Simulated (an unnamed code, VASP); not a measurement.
Two plane-wave programs on Si

Contents of POSCAR:

```
Si
1.0
    0.0237603625      2.7154700000      2.7154700000
    2.7392303625      0.0000000000      2.7392303625
    2.7154700000      2.7154700000      0.0237603625
Si
2
Direct
    0.5000000000      0.5000000000      0.5000000000
    0.7500000000      0.7500000000      0.7500000000
```

Contents of INCAR.step1:

```
PREC = Accurate ; ENCUT = 520
ISMEAR = 0 ; SIGMA = 0.05
LREAL = False ; LASPH = True
NELM = 80 ; NBANDS = 11
GGA = PE ; ALGO = Normal
EDIFF = 1E-4 ; LWAVE = True
LCHARG = False
```

File INCAR.step2:

```
PREC = Accurate ; ENCUT = 520
EDIFF = 1E-6 ; ISMEAR = 0
SIGMA = 0.05 ; LREAL = False
LASPH = True ; NELM = 80
ALGO = Normal ; ISIF = 2
LWAVE = False ; LCHARG = True
METAGGA = R2SCAN ; LMIXTAU = True
LELF = True ; LVHAR = True
NBANDS = 11 ; ISTART = 1
```

Contents of KPOINTS:

```
regular mesh
0
Gamma
  10 10 10
```

Input for the unnamed code:

```yaml
crystal:
  lattice:
    - [0.0237603625, 2.71547, 2.71547]
    - [2.7392303625, 0.0, 2.7392303625]
    - [2.71547, 2.71547, 0.0237603625]
  atoms:
    - { symbol: Si, position: [0.5, 0.5, 0.5] }
    - { symbol: Si, position: [0.75, 0.75, 0.75] }
basis:
  ecutwfc: 500
kpoints:
  mp_grid: { grid: [10, 10, 10] }
hamiltonian:
  xc: r2scan
scf:
  occupations: { method: gaussian, width: 0.05 }
output:
  forces: true
  stress: true
  eigenvalues: true
```

Change from the starting cell: strain +0.0175 x Voigt [0, 0, 0, 0, 1, 0], atoms carried along.

Alike in both runs: task single point; functional r2SCAN; k mesh 10 × 10 × 10; occupations gaussian, width 0.05 eV; no spin polarisation.

|  | VASP | unnamed code |
| --- | --- | --- |
| version | VASP 6.6.1 | unnamed code |
| potentials or method | VASP PAW PBE potentials, release 64 (Si) | scalar-relativistic, plane waves, PAW |
| plane-wave cutoff (eV) | 520 | 500 |
| valence electrons in the cell | 8 | 8 |

|  | VASP | unnamed code | unnamed code less VASP |
| --- | --- | --- | --- |
| gap on the k mesh at the Fermi level (eV) | 0.75 | 0.73 | -0.014 |
| least direct gap on the mesh (eV) | 2.60 | 2.58 | -0.016 |
| pressure (GPa) | 0.5 | 0.8 | +0.24 |
| traceless stress, the component that is largest in VASP (GPa) | -1.92 | -1.92 | +0.008 |
| rms of the force components (eV/Å) | 0.098 | 0.099 | +0.0012 |

VASP's potentials were made for PBE, not for r2SCAN. Atom by atom the forces differ by 0.001 eV/Å (rms over components).

How long it took:

- unnamed code: 5.8 s of wall time on 1 thread of an AMD EPYC 7R43 (Zen 3), started by `dft run input.yaml --threads 1 --pin off --max-ram 2560MiB --backend cpu --events-out ev --progress --plain --runs-dir out`.

Each time is that of a single run on a shared host, so it is rough. A run may also have computed things that aren't shown. The unnamed code was a development build.
